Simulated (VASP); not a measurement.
The system is NaCl.

```
Na Cl
1.0
     0.00000    2.81000    2.81000
     2.81000    0.00000    2.81000
     2.81000    2.81000    0.00000
Na Cl
1 1
Direct
  0.00000 0.00000 0.00000
  0.50000 0.50000 0.50000
```

```yaml
Program: VASP 6.6.1
Task: relaxation of volume and atoms at fixed shape
Functional: LDA
Potentials_or_basis: VASP PAW LDA potentials, release 64 (Na_pv, Cl)
Cutoff: 500 eV
k_mesh: 7 × 7 × 7
Occupations: fermi-dirac, width 0.01 eV
Spin: no spin polarisation
```

At the start: pressure -2.3 GPa; volume 22.19 Å³/atom.

Problem. How do energy, volume and symmetry change on relaxing?

Solution. Over 3 steps the energy falls by 13.7 meV/atom and the volume is 20.46 Å³/atom (-7.8 %); space group Fm-3m (No. 225, to 0.1 Å) before and after.

Step by step:
```tsv
step	energy change (eV)	largest force (eV/Å)	pressure (GPa)	volume (Å³)
1	0.0000	0.0000	-2.26	44.38
2	-0.0214	0.0000	-1.15	42.40
3	-0.0273	0.0000	-0.10	40.92
```

Final structure:
```
Na Cl
1.0
     0.00000    2.73497    2.73497
     2.73497    0.00000    2.73497
     2.73497    2.73497    0.00000
Na Cl
1 1
Direct
  0.00000 0.00000 0.00000
  0.50000 0.50000 0.50000
```

Cost: the LDA cell relaxation behind this (2 atoms in its input) took 20 s (wall time) on one MPI rank of Intel Xeon 8481C. The command was `mpirun -np 1 vasp_std > vasp.out`. The host was shared with other jobs.
